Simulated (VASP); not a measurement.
Write the native input for VASP 6.6.1 that does the following.

```yaml
Task: single point
Functional: RPBE
Potentials_or_basis: VASP PAW PBE potentials, release 64 (Fe)
Cutoff: 520 eV
k_mesh: 17 × 17 × 17
Occupations: fermi-dirac, width 0.1 eV
Spin: no spin polarisation
Dipole_correction: no
Further_INCAR_settings: ALGO = Normal; EDIFF = 1e-06; NBANDS = 10
```

The structure of Fe lies in POSCAR:

```
Fe
1.0
    0.0000000000      1.7607488052      1.7607488052
    1.7607488052      0.0000000000      1.7607488052
    1.7607488052      1.7607488052      0.0000000000
Fe
1
Direct
    0.0000000000      0.0000000000      0.0000000000
```

This cell differs from its parent crystal: volume scaled by 1.04.

The input as run:

INCAR

```
SYSTEM = Fe
ALGO = Normal ; EDIFF = 1E-6
ENCUT = 520 ; GGA = RP
ISIF = 2 ; ISMEAR = -1
LASPH = .TRUE. ; LCHARG = .FALSE.
LREAL = .FALSE. ; LWAVE = .FALSE.
NBANDS = 10 ; NELM = 60
PREC = Accurate ; SIGMA = 0.1
```

KPOINTS

```
k-points
0
G
  17 17 17
  0 0 0
```

Potentials or basis: VASP PAW PBE potentials, release 64 (Fe).

The run is started by

```bash
$ cat potpaw_PBE.64/Fe/POTCAR > POTCAR
$ mpirun -np 1 vasp_std > vasp.out
```

Results of the run:

```yaml
Pressure: -9.7 GPa
Band_gap_on_the_k_mesh: zero (band 4 reaches 7.34 eV, above the bottom of band 5 at 5.54 eV)
```

Caveat: the PAW data sets were made with another functional, which shifts forces and pressure a little; the run has no spin polarisation.

Run time: 40 s on 1 thread of AMD EPYC 7R13 (shared host), peak memory 0.11 GiB.
